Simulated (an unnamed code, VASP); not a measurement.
## HF: VASP beside the unnamed code

```
H F
1.0
     2.21531    0.00000    0.00000
     0.00000    2.21531    0.00000
     0.00000    0.00000    3.92342
H F
1 1
Direct
  0.50000 0.50000 0.00000
  0.00000 0.00000 0.00000
```

Alike in both runs: task relaxation of cell and atoms; functional PBE; k mesh 10 × 10 × 6; occupations gaussian, width 0.02 eV; no spin polarisation.

```csv
,VASP,unnamed code
version,VASP 6.6.1,unnamed code
potentials or method,"VASP PAW PBE potentials, release 64 (H_h, F_h), cutoff 1350 eV","scalar-relativistic, plane waves, PAW"
valence electrons in the cell,8,8
```

The unnamed code gave:

| Quantity | Value |
| --- | --- |
| gap on the k mesh at the Fermi level, each at its own relaxed structure (eV) | 3.00 |
| relaxed volume (Å³/atom) | 9.62 |
| relaxed length of the cell vector where the two differ most in proportion (Å) | 3.926 |

**Question.** What did VASP give for the same quantities?

**Answer.** gap on the k mesh at the Fermi level, each at its own relaxed structure (eV): 2.96; relaxed volume (Å³/atom): 8.83; relaxed length of the cell vector where the two differ most in proportion (Å): 3.615.

One of these differences is far larger than is usual between the two programs; its cause wasn't traced.

Cost of the runs:

- unnamed code: 4.6 s of wall time on 1 thread of an Arm Neoverse V1, started by `dft run input.yaml --threads 1 --pin off --max-ram 2560MiB --backend cpu --events-out ev --progress --plain --runs-dir out`.

Each run was timed once on a host shared with other jobs, which can slow it. The unnamed code's time covers its whole relaxation, of 4 steps. The unnamed code was a development build. These times show the scale of the cost.
